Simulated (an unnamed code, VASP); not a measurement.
Sn2O: VASP beside the unnamed code

```
Sn O
1.0
     3.18957    0.00000    0.00000
    -1.59479    2.76225    0.00000
     0.00000    0.00000    6.69740
Sn O
2 1
Cartesian
  1.5948 0.9208 1.6638
  0.0000 1.8415 5.0336
  0.0000 0.0000 0.0000
```

Alike in both runs: functional r2SCAN; k mesh 18 × 18 × 6; occupations gaussian, width 0.1 eV; no spin polarisation.

The unnamed code relaxed the structure, and its values are those at the end. VASP's run is a single point on that final structure, the one shown.

|  | VASP | unnamed code |
| --- | --- | --- |
| version | VASP 6.6.1 | unnamed code |
| potentials or method | VASP PAW PBE potentials, release 64 (Sn_d, O) | scalar-relativistic, plane waves, PAW |
| plane-wave cutoff (eV) | 660 | 500 |
| valence electrons in the cell | 34 | 34 |

The unnamed code gave:

| Quantity | Value |
| --- | --- |
| gap on the k mesh at the Fermi level (eV) | none |
| pressure (GPa) | 0.1 |
| rms of the force components (eV/Å) | 0.005 |

Question: Estimate VASP's values.

Answer: gap on the k mesh at the Fermi level (eV): none; pressure (GPa): 0.3; rms of the force components (eV/Å): 0.028.

VASP's potentials were made for PBE, not for r2SCAN. A gap of «none» marks a metal or a gap that the smearing closes.

Cost of the runs:

|  | VASP | unnamed code |
| --- | --- | --- |
| wall time | not given | 140 s |
| run on | 1 core | 1 thread |
| processor | Intel Xeon 6975P-C (Granite Rapids) | virtual AMD Turin (Zen 5) |
| launch command | `mpirun -np 1 vasp_std > vasp.out` | `dft run input.yaml --threads 1 --pin off --max-ram 2560MiB --backend cpu --events-out ev --progress --plain --runs-dir out` |

Each run was timed once on a host shared with other jobs, which can slow it. The unnamed code's time covers its whole relaxation, of 5 steps. The unnamed code was a development build. These times show the scale of the cost.
